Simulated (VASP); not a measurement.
Input of a VASP 6.6.1 run:

POSCAR

```
CdS
1.0
    0.0000000000      2.9392148426      2.9245187684
    2.9392148426      0.0000000000      2.9245187684
    2.9392148426      2.9392148426      0.0000000000
Cd S
1 1
Direct
    0.0000000000      0.0000000000      0.0000000000
    0.2500000000      0.2500000000      0.2500000000
```

File INCAR.step1:

```
SYSTEM = CdS
PREC = Accurate
ENCUT = 520
EDIFF = 1E-5
ISMEAR = 0
SIGMA = 0.01
LREAL = .FALSE.
LASPH = .TRUE.
NELM = 80
ALGO = Normal
ISIF = 2
LWAVE = .TRUE.
GGA = PE
NBANDS = 16
KPAR = 4
```

Contents of INCAR.step2:

```
SYSTEM = CdS
PREC = Accurate
ENCUT = 520
EDIFF = 1E-6
ISMEAR = 0
SIGMA = 0.01
LREAL = .FALSE.
LASPH = .TRUE.
NELM = 80
ALGO = Normal
ISIF = 2
LWAVE = .FALSE.
LCHARG = .TRUE.
GGA = PE
LHFCALC = .TRUE.
HFSCREEN = 0.2079
PRECFOCK = Normal
LVHAR = .TRUE.
ISTART = 1
NBANDS = 16
KPAR = 4
```

Contents of KPOINTS:

```
regular mesh
0
G
  6 6 6
  0 0 0
```

Potentials or basis: VASP PAW PBE potentials, release 64 (Cd, S).

Command:

```sh
$ cat potpaw_PBE.64/Cd/POTCAR potpaw_PBE.64/S/POTCAR > POTCAR
$ cp INCAR.step1 INCAR
$ mpirun -np 4 vasp_std > vasp.out
$ cp INCAR.step2 INCAR
$ mpirun -np 4 vasp_std > vasp.out
```

Estimate the pressure.

0.8 GPa.

Predict the band gap on the k mesh.

2.11 eV.

Stress tensor (GPa, compression positive):
```
0.78 0.00 0.00
0.00 0.78 0.00
0.00 0.00 0.88
```

Caveat: the cell differs from its parent crystal (uniaxial z strain -0.5%); the structure was generated, so it needn't be the stable form of CdS; the PAW data sets were made with another functional, which shifts forces and pressure a little.

The HSE06 single point behind this (2 atoms in its input) took 21 min of wall time on 4 MPI ranks of Intel Xeon Platinum 8259CL (Skylake/Cascade Lake). The host was shared, so the time is rough.
